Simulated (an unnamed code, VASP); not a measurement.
## Two plane-wave programs on C

Contents of INCAR:

```
SYSTEM = C
ALGO = Normal
EDIFF = 1E-7
ENCUT = 520
GGA = CA
ISIF = 2
ISMEAR = 0
LASPH = .TRUE.
LCHARG = .FALSE.
LREAL = .FALSE.
LWAVE = .FALSE.
NBANDS = 11
NELM = 60
PREC = Accurate
SIGMA = 0.05
```

KPOINTS

```
k-points
0
G
  12 12 12
  0 0 0
```

Contents of POSCAR:

```
C
1.0
    0.0000000000      2.0107707089      1.6730671760
    1.6134724349      0.0000000000      1.6730671760
    1.6134724349      2.0107707089      0.0000000000
C
2
Direct
    0.5000000000      0.5000000000      0.5000000000
    0.7500000000      0.7500000000      0.7500000000
```

Input for the unnamed code:

```yaml
crystal:
  lattice:
    - [0.0, 2.0107707089, 1.673067176]
    - [1.6134724349, 0.0, 1.673067176]
    - [1.6134724349, 2.0107707089, 0.0]
  atoms:
    - { symbol: C, position: [0.5, 0.5, 0.5] }
    - { symbol: C, position: [0.75, 0.75, 0.75] }
basis:
  ecutwfc: 520.0
kpoints:
  mp_grid: { grid: [12, 12, 12] }
hamiltonian:
  xc: lda
  pseudopotentials: { kind: paw, paw: { folder: soft_1 } }
scf:
  occupations: { method: gaussian, width: 0.05 }
output:
  forces: true
  stress: true
  eigenvalues: true
  write_density: true
  write_potential: true
  elf: true
  volumetric_format: npy
```

Change from the starting cell: strain +e along x and -e along y -0.1125, strain +e along z and -e/2 along x and y -0.0525.

Alike in both runs: task single point; functional LDA; k mesh 12 × 12 × 12; occupations gaussian, width 0.05 eV; no spin polarisation.

```csv
,VASP,unnamed code
version,VASP 6.6.1,unnamed code
potentials or method,"VASP PAW LDA potentials, release 64 (C), cutoff 520 eV","scalar-relativistic, plane waves, PAW"
valence electrons in the cell,8,8
```

The unnamed code gave:

```
gap on the k mesh at the Fermi level (eV)                     : 1.00
least direct gap on the mesh (eV)                             : 3.56
pressure (GPa)                                                : 8.1
traceless stress, the component that is largest in VASP (GPa) : -154.44
```

Q: Estimate VASP's values.

A: gap on the k mesh at the Fermi level (eV): 0.99; least direct gap on the mesh (eV): 3.57; pressure (GPa): 9.7; traceless stress, the component that is largest in VASP (GPa): -154.25.

LDA's correlation is that of Perdew and Zunger in VASP and of Perdew and Wang (1992) in the unnamed code.

Cost of the runs:

|  | unnamed code | VASP |
| --- | --- | --- |
| wall time | 2.8 s | not given |
| run on | 1 thread | 1 core |
| processor | Arm Neoverse V2 | Intel Xeon 8259CL |
| launch command | `dft run input.yaml --threads 1 --pin off --max-ram 2048MiB --backend cpu --events-out ev --progress --plain --runs-dir out` | `mpirun -np 1 vasp_std > vasp.out` |

Each run was timed once on a host shared with other jobs, which can slow it. A time includes anything else that the run computed. The unnamed code was a development build. These times show the scale of the cost.
